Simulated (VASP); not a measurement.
SiO2:

```
Si O
1.0
    -4.47204    4.47204    2.61177
     4.47204   -4.47204    2.61177
     4.47204    4.47204   -2.61177
Si O
4 8
Direct
  0.82311 0.82311 0.64622
  0.17689 0.82311 0.00000
  0.82311 0.17689 0.00000
  0.17689 0.17689 0.35378
  0.00000 0.79145 0.79145
  0.20855 0.00000 0.20855
  0.79145 0.00000 0.79145
  0.00000 0.20855 0.20855
  0.00000 0.00000 0.50000
  0.50000 0.00000 0.00000
  0.00000 0.50000 0.00000
  0.50000 0.50000 0.50000
```

* Program: VASP 6.6.1
* Task: relaxation of cell and atoms
* Functional: BLYP
* Potentials or basis: VASP PAW PBE potentials, release 64 (Si, O)
* Cutoff: 600 eV
* k mesh: 6 × 6 × 6
* Occupations: fermi-dirac, width 0.05 eV
* Spin: no spin polarisation

At the start: pressure 5.1 GPa; volume 17.41 Å³/atom.

Problem. How do energy, volume and symmetry change on relaxing?

Solution. Over 8 steps the energy falls by 9.6 meV/atom and the volume is 18.03 Å³/atom (+3.5 %); space group I4/mmm (No. 139, to 0.1 Å) before and after.

The path:
```tsv
step	energy change (eV)	largest force (eV/Å)	pressure (GPa)	volume (Å³)
1	0.0000	0.2286	5.07	208.93
2	0.0631	0.3045	-5.52	226.05
3	-0.1153	0.0244	-0.05	216.35
4	-0.1153	0.0196	0.05	216.20
5	-0.1154	0.0400	0.04	216.24
6	-0.1154	0.0313	0.04	216.23
7	-0.1155	0.0128	-0.03	216.36
8	-0.1155	0.0007	-0.01	216.32
```

Final structure:
```cif
data_structure
_symmetry_space_group_name_H-M 'P 1'
_symmetry_Int_Tables_number 1
_cell_length_a 6.9202
_cell_length_b 6.9202
_cell_length_c 6.9202
_cell_angle_alpha 98.400
_cell_angle_beta 98.400
_cell_angle_gamma 135.059
_cell_volume 216.32
loop_
_atom_site_label
_atom_site_type_symbol
_atom_site_fract_x
_atom_site_fract_y
_atom_site_fract_z
_atom_site_occupancy
Si1 Si 0.82302 0.82302 0.64603 1
Si2 Si 0.17698 0.82302 0.00000 1
Si3 Si 0.82302 0.17698 0.00000 1
Si4 Si 0.17698 0.17698 0.35397 1
O1 O 0.00000 0.79104 0.79104 1
O2 O 0.20896 0.00000 0.20896 1
O3 O 0.79104 0.00000 0.79104 1
O4 O 0.00000 0.20896 0.20896 1
O5 O 0.00000 0.00000 0.50000 1
O6 O 0.50000 0.00000 0.00000 1
O7 O 0.00000 0.50000 0.00000 1
O8 O 0.50000 0.50000 0.50000 1
```

Caveat: the PAW data sets were made with another functional, which shifts forces and pressure a little.

Timing: the BLYP cell relaxation behind this (12 atoms in its input) took 21 min on one MPI rank of Intel Xeon 6975P-C (Granite Rapids). The command was `mpirun -np 1 vasp_std > vasp.out`. The host was shared with other jobs, which can slow a run.
